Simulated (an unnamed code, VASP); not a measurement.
Sn2H3Br: VASP beside the unnamed code

```xyz
6
Lattice="0.0000 4.4639 4.4058 2.5687 0.0000 4.4058 2.5687 4.4639 0.0000" Properties=species:S:1:pos:R:3 pbc="T T T"
Sn    1.2843    2.2320    2.2154
Sn    3.8530    6.6959    6.6212
H     2.5687    4.4639    7.3597
H     2.5687    5.9451    4.4174
H     2.5687    2.9827    4.4174
Br    2.5687    4.4639    1.4034
```

Change from the starting cell: species swapped into the CrFe3B2 type (Fmm2, No. 42).

Alike in both runs: task relaxation of cell and atoms; functional PBE; k mesh 3 × 3 × 3; occupations gaussian, width 0.15 eV; no spin polarisation.

|  | VASP | unnamed code |
| --- | --- | --- |
| version | VASP 6.6.1 | unnamed code |
| potentials or method | VASP PAW PBE potentials, release 64 (Sn_d, H_h, Br) | scalar-relativistic, plane waves, PAW |
| plane-wave cutoff (eV) | 1230 | 420 |
| valence electrons in the cell | 38 | 38 |

```tsv
	VASP	unnamed code	unnamed code less VASP
gap on the k mesh at the Fermi level, each at its own relaxed structure (eV)	0.61	0.46	-0.145
relaxed volume (Å³/atom)	25.37	21.05	-4.319
relaxed length of the cell vector where the two differ most in proportion (Å)	7.229	6.457	-0.7726
```

One of these differences is far larger than is usual between the two programs; its cause wasn't traced.

The k mesh is coarse, so the values compare programs but aren't converged. Noted on VASP's run: the volume moved by over 15 %.

Time and hardware:

|  | VASP | unnamed code |
| --- | --- | --- |
| wall time | not given | 80 s |
| run on | 1 core | 1 thread |
| processor | Intel Xeon 6975P-C (Granite Rapids) | Intel Xeon at 2.5 GHz (Skylake/Cascade Lake) |
| launch command | `mpirun -np 1 vasp_std > vasp.out` | `dft run input.yaml --threads 1 --pin off --max-ram 2560MiB --backend cpu --events-out ev --progress --plain --runs-dir out` |

Each run was timed once on a shared host, so it is rough. The unnamed code's time covers its whole relaxation, of 14 steps. The unnamed code was a development build.
